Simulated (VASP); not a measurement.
The system is BiAs4Se.

```
Bi As Se
1.0
     3.92522    0.00000    0.00000
     0.00000    3.92522    0.00000
     0.00000    0.00000    9.46154
Bi As Se
1 4 1
Direct
  0.50000 0.50000 0.50000
  0.50000 0.00000 0.76158
  0.00000 0.50000 0.23842
  0.50000 0.00000 0.23842
  0.00000 0.50000 0.76158
  0.00000 0.00000 0.00000
```

The cell was generated, and may not be a known phase.

```yaml
Program: VASP 6.6.1
Task: relaxation of cell and atoms
Functional: PBE
Potentials_or_basis: VASP PAW PBE potentials, release 64 (Bi_d, As, Se)
Cutoff: 600 eV
k_mesh: 10 × 10 × 4
Occupations: gaussian, width 0.1 eV
Spin: no spin polarisation
```

At the start: pressure 0.4 GPa; volume 24.30 Å³/atom.

Problem. Where does the relaxation end?

Solution. Over 8 steps the energy falls by 2.9 meV/atom and the volume is 24.40 Å³/atom (+0.4 %); space group P4/mmm (No. 123, to 0.1 Å) before and after.

Step by step:
```
step  energy change (eV)  largest force (eV/Å)  pressure (GPa)  volume (Å³)
   1              0.0000                0.0429            0.44       145.78
   2             -0.0082                0.0360           -0.22       147.17
   3             -0.0092                0.0331           -0.54       147.87
   4             -0.0151                0.0330           -0.25       147.09
   5             -0.0167                0.0332           -0.05       146.53
   6             -0.0167                0.0333            0.00       146.40
   7             -0.0170                0.0270            0.00       146.40
   8             -0.0174                0.0089            0.01       146.37
```

Final structure:
```
Bi As Se
1.0
     3.88286    0.00000    0.00000
     0.00000    3.88286    0.00000
     0.00000    0.00000    9.70858
Bi As Se
1 4 1
Direct
  0.50000 0.50000 0.50000
  0.50000 0.00000 0.76326
  0.00000 0.50000 0.23674
  0.50000 0.00000 0.23674
  0.00000 0.50000 0.76326
  0.00000 0.00000 0.00000
```

Caveat: an odd number of electrons without spin polarisation forces a metal; a magnetic or distorted state may lie lower.

Cost: the PBE cell relaxation behind this (6 atoms in its input) needed 38 min on one MPI rank of virtual AMD Turin. Launch command: `mpirun -np 1 vasp_std > vasp.out`. The host was shared, so the time is rough.
